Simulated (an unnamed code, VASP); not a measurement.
## Two plane-wave programs on CrO2

```
Cr O
1.0
     4.41000    0.00000    0.00000
     0.00000    4.41000    0.00000
     0.00000    0.00000    2.91000
Cr O
2 4
Cartesian
  0.0000 0.0000 0.0000
  2.2050 2.2050 1.4550
  1.3230 1.3230 0.0000
  0.8820 3.5280 1.4550
  3.0870 3.0870 0.0000
  3.5280 0.8820 1.4550
```

Alike in both runs: task single point; functional PBE; k mesh 4 × 4 × 6; occupations fermi-dirac, width 0.05 eV; collinear spin; Hubbard terms Cr d U = 3.7 eV.

|  | VASP | unnamed code |
| --- | --- | --- |
| version | VASP 6.6.1 | unnamed code |
| potentials or method | VASP PAW PBE potentials, release 64 (Cr_sv, O) | PAW, plane waves, scalar-relativistic |
| plane-wave cutoff (eV) | 700 | 420 |
| valence electrons in the cell | 52 | 52 |

```tsv
	VASP	unnamed code	unnamed code less VASP
pressure (GPa)	9.3	11.4	+2.12
traceless stress, the component that is largest in VASP (GPa)	2.00	1.87	-0.127
rms of the force components (eV/Å)	0.027	0.109	+0.0817
net moment per atom (μB)	0.67	0.67	0.000
size of the moment on the site where the two differ most (μB)	2.15	1.98	-0.170
```

Site moments also hang on the region over which each program counts them. The programs project onto different local orbitals, so the same U acts differently, and such runs can settle in different states. Atom by atom the forces differ by 0.082 eV/Å (rms over components). The unnamed code's warnings: filled band counts differ across k points.
